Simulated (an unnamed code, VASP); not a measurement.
# Two plane-wave programs on C

```
C
1.0
     2.46488    0.00000    0.00000
    -1.23244    2.13465    0.00000
     0.00000    0.00000   20.60609
C
12
Direct
  0.70724 0.37390 0.95199
  0.66667 0.33333 0.45201
  0.66667 0.33333 0.77932
  0.66667 0.33333 0.27934
  0.00000 0.00000 0.61567
  0.33333 0.66667 0.27932
  0.00000 0.00000 0.11567
  0.66667 0.33333 0.61567
  0.33333 0.66667 0.77934
  0.33333 0.66667 0.11567
  0.33333 0.66667 0.45199
  0.33333 0.66667 0.95201
```

Alike in both runs: task single point; functional PBE; dispersion D3(BJ); k mesh 18 × 18 × 2; occupations gaussian, width 0.15 eV; no spin polarisation.

|  | VASP | unnamed code |
| --- | --- | --- |
| version | VASP 6.6.1 | unnamed code |
| potentials or method | VASP PAW PBE potentials, release 64 (C) | scalar-relativistic, plane waves, PAW |
| plane-wave cutoff (eV) | 520 | 420 |
| valence electrons in the cell | 48 | 48 |

The unnamed code gave:

| Item | Value |
| --- | --- |
| gap on the k mesh at the Fermi level (eV) | none |
| pressure (GPa) | 0.7 |
| traceless stress, the component that is largest in VASP (GPa) | 1.87 |
| rms of the force components (eV/Å) | 1.280 |

Q: Which values does VASP return?

A: gap on the k mesh at the Fermi level (eV): none; pressure (GPa): 1.2; traceless stress, the component that is largest in VASP (GPa): 2.14; rms of the force components (eV/Å): 1.281.

Atom by atom the forces differ by 0.001 eV/Å (rms over components). A gap of «none» marks a metal or a gap that the smearing closes.

Time and hardware:

- unnamed code: 73 s of wall time on 4 threads of an Intel Xeon at 2.5 GHz (Skylake/Cascade Lake), started by `dft run input.yaml --threads 4 --pin off --max-ram 9216MiB --backend cpu --events-out ev --progress --plain --runs-dir out`.

Each run was timed once on a shared host, so it is rough. A time includes anything else that the run computed. The unnamed code was a development build. These times show the scale of the cost.
